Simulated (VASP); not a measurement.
# SiS2 in VASP: further runs

SiS2 is run at these levels: PBE+D3(BJ); tasks: single point.

Everything below comes from runs of VASP 6.6.1. Logs are shortened: lines on timing, memory, paths and dates and some standing lists are left out, and cuts for length are marked.

### 1 The cell of the first run

The cell holds a slab with vacuum, 12 atoms: a = 5.873 Å, b = 7.617 Å, c = 32.145 Å, α = 90.00°, β = 90.00°, γ = 90.00°.

### 2 Single point, PBE+D3(BJ)

INCAR reads:

```
PREC     = Accurate       # precision mode
ENCUT    = 520            # plane-wave cutoff, eV
EDIFF    = 1E-6           # SCF threshold, eV
ISMEAR   = 0              # smearing method
SIGMA    = 0.02           # smearing width, eV
LREAL    = False          # projectors in reciprocal space
LASPH    = True           # aspherical terms in the spheres
NELM     = 100            # most SCF steps
ALGO     = Normal         # electronic algorithm
ISIF     = 2              # what is computed and relaxed
LWAVE    = False          # write WAVECAR
LCHARG   = False          # write CHGCAR
LDIPOL   = True         
IDIPOL   = 3            
DIPOL    = 0.5 0.5 0.500
GGA      = PE             # functional
IVDW     = 12             # dispersion correction
NBANDS   = 44             # bands
```

KPOINTS reads:

```
Automatic mesh
0
Gamma
  4 4 1
```

POSCAR reads:

```
SiS2
1.0
    5.8730392215      0.0000000000      0.0000000000
    0.0000000000      7.6168830846      0.0000000000
    0.0000000000      0.0000000000     32.1450064734
S Si
8 4
Direct
    0.1811109495      0.6369852827      0.4504204986
    0.6811109495      0.8630147173      0.4504204986
    0.2048310031      0.1136095493      0.4578221474
    0.7048310031      0.3863904507      0.4578221474
    0.8118196538      0.6136095493      0.5421778526
    0.3118196538      0.8863904507      0.5421778526
    0.8355397074      0.1369852827      0.5495795014
    0.3355397074      0.3630147173      0.5495795014
    0.3432147751      0.8640717184      0.4759509333
    0.8432147751      0.6359282816      0.4759509333
    0.6734358818      0.3640717184      0.5240490667
    0.1734358818      0.1359282816      0.5240490667
```

Potentials or basis: VASP PAW PBE potentials, release 64 (S, Si).

Launch:

```
$ cat potpaw_PBE.64/S/POTCAR potpaw_PBE.64/Si/POTCAR > POTCAR
$ mpirun -np 1 vasp_std > vasp.out
```

OUTCAR:

```text
PREC = Accurate
   ENCUT = 520
   EDIFF = 1E-6
   ISMEAR = 0
   LREAL = False
   LASPH = True
   NELM = 100
   ISIF = 2
   GGA = PE
   IVDW = 12
 IVDW          = 12

 ion  position               nearest neighbor table
   1  0.181  0.637  0.450-   9 2.14  10 2.15
   2  0.681  0.863  0.450-  10 2.14   9 2.15
   3  0.205  0.114  0.458-  12 2.14   9 2.15
   4  0.705  0.386  0.458-  11 2.14  10 2.15
   5  0.812  0.614  0.542-  10 2.14  11 2.15
   6  0.312  0.886  0.542-   9 2.14  12 2.15
   7  0.836  0.137  0.550-  11 2.14  12 2.15
   8  0.336  0.363  0.550-  12 2.14  11 2.15
   9  0.343  0.864  0.476-   1 2.14   6 2.14   2 2.15   3 2.15  12 2.77
  10  0.843  0.636  0.476-   2 2.14   5 2.14   1 2.15   4 2.15  11 2.77
  11  0.673  0.364  0.524-   7 2.14   4 2.14   8 2.15   5 2.15  10 2.77
  12  0.173  0.136  0.524-   8 2.14   3 2.14   7 2.15   6 2.15   9 2.77

  LATTYP: Found a simple orthorhombic cell.
 ALAT       =     5.8730392215
 B/A-ratio  =     1.2969235854
 C/A-ratio  =     5.4733171806

  Lattice vectors:

 A1 = (   5.8730392215,   0.0000000000,   0.0000000000)
 A2 = (   0.0000000000,   7.6168830846,   0.0000000000)
 A3 = (   0.0000000000,   0.0000000000,  32.1450064734)

Analysis of symmetry for initial positions (statically):
=====================================================================
 Subroutine PRICEL returns:
 Original cell was already a primitive cell.

 Routine SETGRP: Setting up the symmetry group for a
 simple orthorhombic supercell.

 Subroutine GETGRP returns: Found  4 space group operations
 (whereof  1 operations were pure point group operations)
 out of a pool of  8 trial point group operations.

The static configuration has the point symmetry C_1 .
 The point group associated with its full space group is C_2h.

Analysis of symmetry for dynamics (positions and initial velocities):
=====================================================================
 Subroutine PRICEL returns:
 Original cell was already a primitive cell.

 Routine SETGRP: Setting up the symmetry group for a
 simple orthorhombic supercell.

 Subroutine GETGRP returns: Found  4 space group operations
 (whereof  1 operations were pure point group operations)
 out of a pool of  8 trial point group operations.

The dynamic configuration has the point symmetry C_1 .
 The point group associated with its full space group is C_2h.

 Subroutine INISYM returns: Found  4 space group operations
 (whereof  1 operations are pure point group operations),
 and found     1 'primitive' translations

----------------------------------------------------------------------------------------

                                     Primitive cell

  volume of cell :    1437.9829

  direct lattice vectors                    reciprocal lattice vectors
     5.873039222  0.000000000  0.000000000     0.170269593  0.000000000  0.000000000
     0.000000000  7.616883085  0.000000000     0.000000000  0.131287298  0.000000000
     0.000000000  0.000000000 32.145006473     0.000000000  0.000000000  0.031109031

  length of vectors
     5.873039222  7.616883085 32.145006473     0.170269593  0.131287298  0.031109031

  position of ions in fractional coordinates (direct lattice)
     0.181110950  0.636985283  0.450420499
     0.681110950  0.863014717  0.450420499
     0.204831003  0.113609549  0.457822147
     0.704831003  0.386390451  0.457822147
     0.811819654  0.613609549  0.542177853
     0.311819654  0.886390451  0.542177853
     0.835539707  0.136985283  0.549579501
     0.335539707  0.363014717  0.549579501
     0.343214775  0.864071718  0.475950933
     0.843214775  0.635928282  0.475950933
     0.673435882  0.364071718  0.524049067
     0.173435882  0.135928282  0.524049067

  ion indices of the primitive-cell ions
   primitive index   ion index
                 1           1
                 2           2
                 3           3
                 4           4
                 5           5
                 6           6
                 7           7
                 8           8
                 9           9
                10          10
                11          11
                12          12

----------------------------------------------------------------------------------------

 KPOINTS: Automatic mesh

Automatic generation of k-mesh.
 Grid dimensions read from file:
 generate k-points for:    4    4    1

 Generating k-lattice:

  Cartesian coordinates                     Fractional coordinates (reciprocal lattice)
     0.042567398  0.000000000  0.000000000     0.250000000  0.000000000  0.000000000
     0.000000000  0.032821825  0.000000000     0.000000000  0.250000000  0.000000000
     0.000000000  0.000000000  0.031109031     0.000000000  0.000000000  1.000000000

  Length of vectors
     0.042567398  0.032821825  0.031109031

  Shift w.r.t. Gamma in fractional coordinates (k-lattice)
     0.000000000  0.000000000  0.000000000

 Subroutine IBZKPT returns following result:
 ===========================================

 Found      9 irreducible k-points:

 Following reciprocal coordinates:
            Coordinates               Weight
  0.000000  0.000000  0.000000      1.000000
  0.250000  0.000000  0.000000      2.000000
  0.500000  0.000000  0.000000      1.000000
  0.000000  0.250000  0.000000      2.000000
  0.250000  0.250000  0.000000      4.000000
  0.500000  0.250000  0.000000      2.000000
  0.000000  0.500000  0.000000      1.000000
  0.250000  0.500000  0.000000      2.000000
  0.500000  0.500000  0.000000      1.000000
   k-points           NKPTS =      9   k-points in BZ     NKDIM =      9   number of bands    NBANDS=     44
   number of dos      NEDOS =    301   number of ions     NIONS =     12
   total plane-waves  NPLWV = 691200
   dimension x,y,z NGX =    48 NGY =   60 NGZ =  240
   dimension x,y,z NGXF=    96 NGYF=  120 NGZF=  480
   ions per type =               8   4
   NGX,Y,Z   is equivalent  to a cutoff of  13.59, 13.10, 12.41 a.u.
   NGXF,Y,Z  is equivalent  to a cutoff of  27.17, 26.19, 24.82 a.u.
 SYSTEM =  unknown system
   PREC   = accura    normal or accurate (medium, high low for compatibility)
   ISTART =      0    job   : 0-new  1-cont  2-samecut
   ICHARG =      2    charge: 1-file 2-atom 10-const
   ISPIN  =      1    spin polarized calculation?
   LNONCOLLINEAR =      F non collinear calculations
   LSORBIT =      F    spin-orbit coupling
   LASPH  =      T    aspherical Exc in radial PAW
   ENCUT  =  520.0 eV  38.22 Ry    6.18 a.u.  10.92 14.16 59.77*2*pi/ulx,y,z
   NELM   =    100;   NELMIN=  2; NELMDL= -5     # of ELM steps
   EDIFF  = 0.1E-05   stopping-criterion for ELM
   LREAL  =      F    real-space projection
   EDIFFG = 0.1E-04   stopping-criterion for IOM
   NSW    =      0    number of steps for IOM
   IBRION =     -1    ionic relax: 0-MD 1-quasi-New 2-CG
   NFREE  =      0    steps in history (QN), initial steepest desc. (CG)
   ISIF   =      2    stress and relaxation
   ISYM   =      2    0-nonsym 1-usesym 2-fastsym
   POTIM  = 0.5000    time-step for ionic-motion
   TEBEG  =    0.0;   TEEND  =   0.0 temperature during run
   PSTRESS=    0.0 pullay stress
   NELECT =      64.0000    total number of electrons
   NUPDOWN=      -1.0000    fix difference up-down
   EMIN   =  10.00;   EMAX   =-10.00  energy-range for DOS
   EFERMI =   0.00;   METHOD = LEGACY
   ISMEAR =     0;   SIGMA  =   0.02  broadening in eV -4-tet -1-fermi 0-gaus
   EFERMI_NEDOS =   21; number of points for ismear=-14 and -15
   IALGO  =     38    algorithm
   IMIX   =      4    mixing-type and parameters
     AMIX     =   0.40;   BMIX     =  1.00
     AMIX_MAG =   1.60;   BMIX_MAG =  1.00
  volume/ion in A,a.u.               =     119.83       808.67
  Fermi-wavevector in a.u.,A,eV,Ry     =   0.580163  1.096350  4.579578  0.336589
  Thomas-Fermi vector in A             =   1.624161
   LORBIT       =      0    0 simple, 1 ext, 2 COOP (PROOUT), +10 PAW based schemes
   GGA     = PE    functional components
   LHFCALC =     F    Hartree Fock is set to
   AEXX    =    0.0000 exact exchange contribution
   IVDW    =    12    specifies the selected vdW correction
   LEPSILON=     F    determine dielectric tensor
   LRPA    =     F    only Hartree local field effects (RPA)
 non-spin polarized calculation
 Gauss-broadening in eV      SIGMA  =   0.02
  energy-cutoff  :      520.00
  volume of cell :     1437.98
 maximum number of plane-waves:     38780
 NGX is ok and might be reduce to    48
   NGX = 21   NGY = 29   NGZ =119

 dipolmoment           0.000000      0.000000     -0.000000 electrons x Angstroem

 number of electron      64.0000004 magnetization

 dipolmoment           0.000000      0.000000      0.000000 electrons x Angstroem

 Free energy of the ion-electron system (eV)
  ---------------------------------------------------
  ext. energy  EPLUGINS =         0.00000000
  ---------------------------------------------------
  free energy    TOTEN  =       -62.54343968 eV

  energy without entropy =      -62.54343968  energy(sigma->0) =      -62.54343968

 E-fermi :  -4.7060     XC(G=0):  -1.9502

 val. band max:       -4.8096111104   @ k =   0.2500   0.5000   0.0000
 cond. band min:      -1.4623923829   @ k =   0.5000   0.0000   0.0000
 fundamental gap:      3.3472187275
 Fermi energy:        -4.7059849192

 k-point     1 :       0.0000    0.0000    0.0000
  band No.  band energies     occupation
      1     -18.9376      2.00000
      2     -18.0222      2.00000
      3     -17.8177      2.00000
      4     -16.7142      2.00000
      5     -16.5852      2.00000
      6     -16.4786      2.00000
[... 36 lines left out ...]
     43       1.2484      0.00000
     44       1.3402      0.00000
[... 335 lines left out ...]
      4     -17.3100      2.00000
      5     -16.6584      2.00000
      6     -16.6584      2.00000
[... 36 lines left out ...]
     43       1.1893      0.00000
     44       1.1893      0.00000

------------------------ aborting loop because EDIFF is reached ----------------------------------------

 vacuum level on the upper side and lower side of the slab       (xc-potential included)        -0.004        -0.004

 Edisp (eV)   -2.33705

 E8    (eV) :    -0.9406

  FORCE on cell =-STRESS in cart. coord.  units (eV):
  Direction    XX          YY          ZZ          XY          YZ          ZX
  --------------------------------------------------------------------------------------
  -------------------------------------------------------------------------------------
  Total      -0.35795    -0.46720    -0.45815     0.00000     0.00000     0.06185
  in kB      -0.39882    -0.52055    -0.51046     0.00000     0.00000     0.06891
  external pressure =       -0.48 kB  Pullay stress =        0.00 kB

 VOLUME and BASIS-vectors are now :
 -----------------------------------------------------------------------------
  energy-cutoff  :      520.00
  volume of cell :     1437.98
      direct lattice vectors                 reciprocal lattice vectors
     5.873039222  0.000000000  0.000000000     0.170269593  0.000000000  0.000000000
     0.000000000  7.616883085  0.000000000     0.000000000  0.131287298  0.000000000
     0.000000000  0.000000000 32.145006473     0.000000000  0.000000000  0.031109031

 POSITION                                       TOTAL-FORCE (eV/Angst)
 -----------------------------------------------------------------------------------
      1.06367      4.85184     14.47877        -0.014438      0.023764      0.023880
      4.00019      6.57348     14.47877        -0.014438     -0.023764      0.023880
      1.20298      0.86535     14.71670         0.005567     -0.023913      0.042061
      4.13950      2.94309     14.71670         0.005567      0.023913      0.042061
      4.76785      4.67379     17.42831        -0.005567     -0.023913     -0.042061
      1.83133      6.75153     17.42831        -0.005567      0.023913     -0.042061
      4.90716      1.04340     17.66624         0.014438      0.023764     -0.023880
      1.97064      2.76504     17.66624         0.014438     -0.023764     -0.023880
      2.01571      6.58153     15.29945        -0.000073      0.005526      0.001718
      4.95223      4.84379     15.29945        -0.000073     -0.005526      0.001718
      3.95512      2.77309     16.84556         0.000073      0.005526     -0.001718
      1.01860      1.03535     16.84556         0.000073     -0.005526     -0.001718
 -----------------------------------------------------------------------------------
    total drift:                                0.000001      0.000000      0.000023

  FREE ENERGIE OF THE ION-ELECTRON SYSTEM (eV)
  ---------------------------------------------------
  free  energy   TOTEN  =       -64.8804945718 eV

  energy  without entropy=      -64.8804945718  energy(sigma->0) =      -64.88049457

 vacuum level on the upper side and lower side of the slab         1.701         1.701
```

Run time: 21 min. Hardware: 1 thread of AMD EPYC 7R43 (Zen 3), shared host; peak memory 1.3 GiB.

What came out:

```
Free energy                : -64.8805 eV
Largest force              : 0.049 eV/Å
Band gap on the k mesh     : 3.35 eV, indirect (least direct gap 3.49 eV)
Dispersion energy per atom : -0.195 eV
```

Forces on the atoms (eV/Å):
```
S   -0.014  0.024  0.024
S   -0.014 -0.024  0.024
S    0.006 -0.024  0.042
S    0.006  0.024  0.042
S   -0.006 -0.024 -0.042
S   -0.006  0.024 -0.042
S    0.014  0.024 -0.024
S    0.014 -0.024 -0.024
Si   0.000  0.006  0.002
Si   0.000 -0.006  0.002
Si   0.000  0.006 -0.002
Si   0.000 -0.006 -0.002
```

### 3 Single point, PBE+D3(BJ)

This run uses another cell than the first one, of 120.28 Å³/atom, 1.004 times its volume.

INCAR reads:

```
PREC = Accurate ; ENCUT = 520
EDIFF = 1E-6 ; ISMEAR = 0
SIGMA = 0.02 ; LREAL = F
LASPH = T ; NELM = 100
ALGO = Normal ; ISIF = 2
LWAVE = F ; LCHARG = F
LDIPOL = T ; IDIPOL = 3
DIPOL = 0.5 0.5 0.500 ; GGA = PE
IVDW = 12 ; NBANDS = 44
```

KPOINTS reads:

```
regular mesh
0
Gamma
  4 4 1
```

POSCAR reads:

```
SiS2
1.0
    5.8253798373      0.0000000000      0.0000000000
    0.0000000000      7.7078209505      0.0000000000
    0.0000000000      0.0000000000     32.1450064734
S Si
8 4
Direct
    0.1898901735      0.6366484621      0.4522087009
    0.6898901735      0.8633515379      0.4522087009
    0.2095235167      0.1097860035      0.4572143060
    0.7095235167      0.3902139965      0.4572143060
    0.8071271403      0.6097860035      0.5427856940
    0.3071271403      0.8902139965      0.5427856940
    0.8267604834      0.1366484621      0.5477912991
    0.3267604834      0.3633515379      0.5477912991
    0.3476982322      0.8647699173      0.4767830000
    0.8476982322      0.6352300827      0.4767830000
    0.6689524247      0.3647699173      0.5232170000
    0.1689524247      0.1352300827      0.5232170000
```

Potentials or basis: VASP PAW PBE potentials, release 64 (S, Si).

Launch:

```
$ cat potpaw_PBE.64/S/POTCAR potpaw_PBE.64/Si/POTCAR > POTCAR
$ mpirun -np 1 vasp_std > vasp.out
```

OUTCAR:

```text
PREC = Accurate
   ENCUT = 520
   EDIFF = 1E-6
   ISMEAR = 0
   LREAL = F
   LASPH = T
   NELM = 100
   ISIF = 2
   GGA = PE
   IVDW = 12
 IVDW          = 12

 ion  position               nearest neighbor table
   1  0.190  0.637  0.452-   9 2.14  10 2.14
   2  0.690  0.863  0.452-  10 2.14   9 2.14
   3  0.210  0.110  0.457-  12 2.14   9 2.15
   4  0.710  0.390  0.457-  11 2.14  10 2.15
   5  0.807  0.610  0.543-  10 2.14  11 2.15
[... 647 lines left out ...]

 VOLUME and BASIS-vectors are now :
 -----------------------------------------------------------------------------
  energy-cutoff  :      520.00
  volume of cell :     1443.34
      direct lattice vectors                 reciprocal lattice vectors
     5.825379837  0.000000000  0.000000000     0.171662626  0.000000000  0.000000000
     0.000000000  7.707820951  0.000000000     0.000000000  0.129738354  0.000000000
     0.000000000  0.000000000 32.145006473     0.000000000  0.000000000  0.031109031

 POSITION                                       TOTAL-FORCE (eV/Angst)
 -----------------------------------------------------------------------------------
      1.10618      4.90717     14.53625        -0.023672      0.016823     -0.031886
      4.01887      6.65456     14.53625        -0.023672     -0.016823     -0.031886
      1.22055      0.84621     14.69716         0.011192     -0.022692      0.039274
      4.13324      3.00770     14.69716         0.011192      0.022692      0.039274
      4.70182      4.70012     17.44785        -0.011192     -0.022692     -0.039274
      1.78913      6.86161     17.44785        -0.011192      0.022692     -0.039274
      4.81619      1.05326     17.60875         0.023672      0.016823      0.031886
      1.90350      2.80065     17.60875         0.023672     -0.016823      0.031886
      2.02547      6.66549     15.32619        -0.005498     -0.014041      0.014181
      4.93816      4.89624     15.32619        -0.005498      0.014041      0.014181
      3.89690      2.81158     16.81881         0.005498     -0.014041     -0.014181
      0.98421      1.04233     16.81881         0.005498      0.014041     -0.014181
 -----------------------------------------------------------------------------------
    total drift:                                0.000005      0.000000     -0.000003

  FREE ENERGIE OF THE ION-ELECTRON SYSTEM (eV)
  ---------------------------------------------------
  free  energy   TOTEN  =       -64.8735825280 eV

  energy  without entropy=      -64.8735825280  energy(sigma->0) =      -64.87358253

 vacuum level on the upper side and lower side of the slab         1.691         1.691
```

Wall time 25 min (1 thread of AMD EPYC 7R43 (Zen 3), shared host); peak memory 1.3 GiB.

What came out:

```yaml
Free_energy: -64.8736 eV
Largest_force: 0.047 eV/Å
Band_gap_on_the_k_mesh: 3.34 eV, indirect (least direct gap 3.51 eV)
Dispersion_energy_per_atom: -0.196 eV
```

Forces on the atoms (eV/Å):
```
S   -0.024  0.017 -0.032
S   -0.024 -0.017 -0.032
S    0.011 -0.023  0.039
S    0.011  0.023  0.039
S   -0.011 -0.023 -0.039
S   -0.011  0.023 -0.039
S    0.024  0.017  0.032
S    0.024 -0.017  0.032
Si  -0.005 -0.014  0.014
Si  -0.005  0.014  0.014
Si   0.005 -0.014 -0.014
Si   0.005  0.014 -0.014
```

Levels at points of the mesh, in eV from the valence-band top:
```tsv
k point	band 30	band 31	band 32	band 33	band 34	band 35
(0.00, 0.00, 0.00)	-0.28	-0.20	-0.09	3.49	3.74	4.09
(0.50, 0.00, 0.00)	-0.27	-0.17	-0.17	3.34	3.34	3.90
(0.00, 0.50, 0.00)	-0.59	-0.25	-0.25	3.99	3.99	4.47
(0.50, 0.50, 0.00)	-0.38	0.00	0.00	4.05	4.05	4.17
```
